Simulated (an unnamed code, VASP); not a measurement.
**One calculation of SrCd, two programs**

```
Sr Cd
1.0
     3.97613    0.00000    0.00000
     0.00000    3.97613    0.00000
     0.00000    0.00000    3.97613
Sr Cd
1 1
Direct
  0.50000 0.50000 0.50000
  0.00000 0.00000 0.00000
```

Change from the starting cell: volume scaled by 0.98, PAW files.

Alike in both runs: task electric field gradients; functional LDA; k mesh 10 × 10 × 10; occupations fermi-dirac, width 0.08 eV; no spin polarisation.

|  | VASP | unnamed code |
| --- | --- | --- |
| version | VASP 6.6.1 | unnamed code |
| potentials or method | VASP PAW LDA potentials, release 64 (Sr_sv, Cd) | PAW with the unnamed code's default frozen-core files, scalar-relativistic |
| plane-wave cutoff (eV) | 520 | 420 |
| valence electrons in the cell | 22 | 30 |

The unnamed code gave:

| Item | Value |
| --- | --- |
| pressure (GPa) | -1.6 |

Task: Which values does VASP return?

Result: Pressure (GPa): -1.5.

LDA's correlation is that of Perdew and Zunger in VASP and of Perdew and Wang (1992) in the unnamed code. VASP's potentials hold 22 valence electrons a cell and the unnamed code's 30, so a difference there can come from the potentials and not from the codes.

Cost of the runs:

|  | VASP | unnamed code |
| --- | --- | --- |
| wall time | not given | 8 s |
| run on | 1 core | 1 thread |
| processor | virtual AMD Turin | Arm Neoverse N1 |
| launch command | `mpirun -np 1 vasp_std > vasp.out` | `dft run input.yaml --threads 1 --pin off --max-ram 3072MiB --backend cpu --events-out ev --progress --plain --runs-dir out` |

Each run was timed once on a shared host, so it is rough. A run may also have computed things that aren't shown. The unnamed code was a development build.
